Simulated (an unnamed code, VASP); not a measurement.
## Zr2N: VASP beside the unnamed code

```
Zr N
1.0
     5.36530    0.00000    0.00000
     0.00000    5.36530    0.00000
     0.00000    0.00000    3.27754
Zr N
4 2
Cartesian
  1.5922 1.5922 0.0000
  3.7731 3.7731 0.0000
  4.2748 1.0905 1.6388
  1.0905 4.2748 1.6388
  0.0000 0.0000 0.0000
  2.6826 2.6826 1.6388
```

Alike in both runs: functional PBEsol; k mesh 4 × 4 × 4; occupations gaussian, width 0.1 eV; no spin polarisation.

The unnamed code relaxed the structure, and its values are those at the end. VASP's run is a single point on that final structure, the one shown.

```csv
,VASP,unnamed code
version,VASP 6.6.1,unnamed code
potentials or method,"VASP PAW PBE potentials, release 64 (Zr_sv, N)","scalar-relativistic, plane waves, PAW"
plane-wave cutoff (eV),520,420
valence electrons in the cell,58,58
```

The unnamed code gave:

```
gap on the k mesh at the Fermi level (eV) : none
pressure (GPa)                            : 0.0
rms of the force components (eV/Å)        : 0.000
```

Question: Which values does VASP return?

Answer: gap on the k mesh at the Fermi level (eV): none; pressure (GPa): 0.3; rms of the force components (eV/Å): 0.003.

VASP's potentials were made for PBE, not for PBEsol. A gap of «none» marks a metal or a gap that the smearing closes. With one functional, cell and mesh, what is left measures potentials, basis and numerics.

The k mesh is coarse, so the values compare programs but aren't converged.

Cost of the runs:

- unnamed code: 28 s of wall time on 1 thread of an Arm Neoverse V1, started by `dft run input.yaml --threads 1 --pin off --max-ram 2560MiB --backend cpu --events-out ev --progress --plain --runs-dir out`.

Each time is that of a single run on a host shared with other jobs, which can slow it. The unnamed code's time covers its whole relaxation, of 7 steps. The unnamed code was a development build. These times show the scale of the cost.
